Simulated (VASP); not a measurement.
Wanted: the native input for a VASP 6.6.1 run.

```
Task                   : single point
Functional             : PBE
Potentials or basis    : VASP PAW PBE potentials, release 64 (Ga_d, Bi_d, Se)
Cutoff                 : 500 eV
k mesh                 : 3 × 3 × 3
Occupations            : gaussian, width 0.15 eV
Spin                   : no spin polarisation
Dipole correction      : no
Further INCAR settings : ALGO = Normal; EDIFF = 1e-06; NBANDS = 31
```

The structure of GaBiSe3 lies in POSCAR:

```
GaBiSe3
1.0
    5.0113895810      0.0000000000      0.0000000000
    0.0000000000      5.0113895810      0.0000000000
    0.0000000000      0.0000000000      5.0113895810
Ga Bi Se
1 1 3
Direct
    0.5000000000      0.5000000000      0.5000000000
    0.0000000000      0.0000000000      0.0000000000
    0.5000000000      0.5000000000      0.0000000000
    0.0000000000      0.5000000000      0.5000000000
    0.5000000000      0.0000000000      0.5000000000
```

The cell was generated, and may not be a known phase.

One way to write it, as run:

INCAR

```
SYSTEM = GaBiSe3
  ALGO = Normal
  EDIFF = 1E-6
  ENCUT = 500
  GGA = PE
  GGA_COMPAT = .FALSE.
  ISIF = 2
  ISMEAR = 0
  LASPH = .TRUE.
  LCHARG = .FALSE.
  LREAL = .FALSE.
  LWAVE = .FALSE.
  NBANDS = 31
  NELM = 120
  PREC = Accurate
  SIGMA = 0.15
```

KPOINTS

```
k-points
0
G
  3 3 3
  0 0 0
```

Potentials or basis: VASP PAW PBE potentials, release 64 (Ga_d, Bi_d, Se).

Launch:

```bash
$ cat potpaw_PBE.64/Ga_d/POTCAR potpaw_PBE.64/Bi_d/POTCAR potpaw_PBE.64/Se/POTCAR > POTCAR
$ mpirun -np 1 vasp_std > vasp.out
```

Results of the run:

| Property | Result |
| --- | --- |
| Pressure | 0.1 GPa |
| Band gap on the k mesh | zero (bands 23 and 24 overlap by 1.01 eV) |

Caveat: the k points lie up to 0.42 Å⁻¹ apart, too coarse for converged energies and pressures of a metal; spin-orbit coupling is left out, which moves the levels of the heavy elements.

It took 33 s on 1 thread of Intel Xeon 8481C, with other jobs on the host, peak memory 0.24 GiB.
